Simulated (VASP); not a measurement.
A run of VASP 6.6.1 is set up as follows.

File INCAR:

```
PREC = Accurate
ENCUT = 500
EDIFF = 1E-6
ISMEAR = -1
SIGMA = 0.1
LREAL = F
LASPH = T
NELM = 120
ALGO = Normal
ISIF = 2
LWAVE = F
LCHARG = F
GGA = PS
NBANDS = 22
GGA_COMPAT = F
```

KPOINTS

```
regular mesh
0
Gamma
  12 12 7
```

POSCAR

```
Rh
1.0
    2.6811597613      0.0000000000      0.0000000000
   -1.3405798806      2.3219524649      0.0000000000
    0.0000000000      0.0000000000      4.3305585741
Rh
2
Direct
    0.6666666667      0.3333333333      0.7500000000
    0.3333333333      0.6666666667      0.2500000000
```

Potentials or basis: VASP PAW PBE potentials, release 64 (Rh_pv).

Command:

```bash
$ cat potpaw_PBE.64/Rh_pv/POTCAR > POTCAR
$ mpirun -np 1 vasp_std > vasp.out
```

Q: Estimate the pressure.

A: 2.0 GPa.

Q: Predict the band gap on the k mesh.

A: Zero (bands 15 and 16 overlap by 2.52 eV).

Caveat: the PAW data sets were made with another functional, which shifts forces and pressure a little.

Time and hardware: the PBEsol single point behind this (2 atoms in its input) needed 39 s on one MPI rank of Intel Xeon 8481C. The host was shared, so the time is rough.
